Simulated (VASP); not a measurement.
Here is a VASP 6.6.1 calculation.

File INCAR:

```
SYSTEM = MgTe
  PREC = Accurate
  ENCUT = 520
  EDIFF = 1E-6
  ISMEAR = 1
  SIGMA = 0.15
  LREAL = .FALSE.
  LASPH = .TRUE.
  NELM = 120
  ALGO = Normal
  ISIF = 2
  LWAVE = .FALSE.
  LCHARG = .FALSE.
  GGA = PE
  NBANDS = 16
  GGA_COMPAT = .FALSE.
  NELMDL = -8
```

The input KPOINTS:

```
regular mesh
0
G
  4 4 2
  0 0 0
```

The input POSCAR:

```
MgTe
1.0
    4.5200000000      0.0000000000      0.0000000000
   -2.2600000000      3.9144348300      0.0000000000
    0.0000000000      0.0000000000      9.3300000000
Mg Te
2 2
Direct
    0.3333333333      0.6666666667      0.0000000000
    0.6666666667      0.3333333333      0.3928188639
    0.3333333333      0.6666666667      0.3024705252
    0.6666666667      0.3333333333      0.6952893891
```

Potentials or basis: VASP PAW PBE potentials, release 64 (Mg, Te).

Command:

```bash
$ cat potpaw_PBE.64/Mg/POTCAR potpaw_PBE.64/Te/POTCAR > POTCAR
$ mpirun -np 1 vasp_std > vasp.out
```

(1) What does it give for the largest force?

(2) Estimate the band gap on the k mesh.

## Answers

(1) 1.298 eV/Å.

(2) zero (bands 8 and 9 overlap by 0.25 eV).

Caveat: the k points lie up to 0.40 Å⁻¹ apart; spin-orbit coupling is left out, which moves the levels of the heavy elements.

Timing: the PBE single point behind this (4 atoms in its input) took 25 s (wall time) on one MPI rank of AMD EPYC 9R45 (Zen 5). The host was shared with other jobs, which can slow a run.
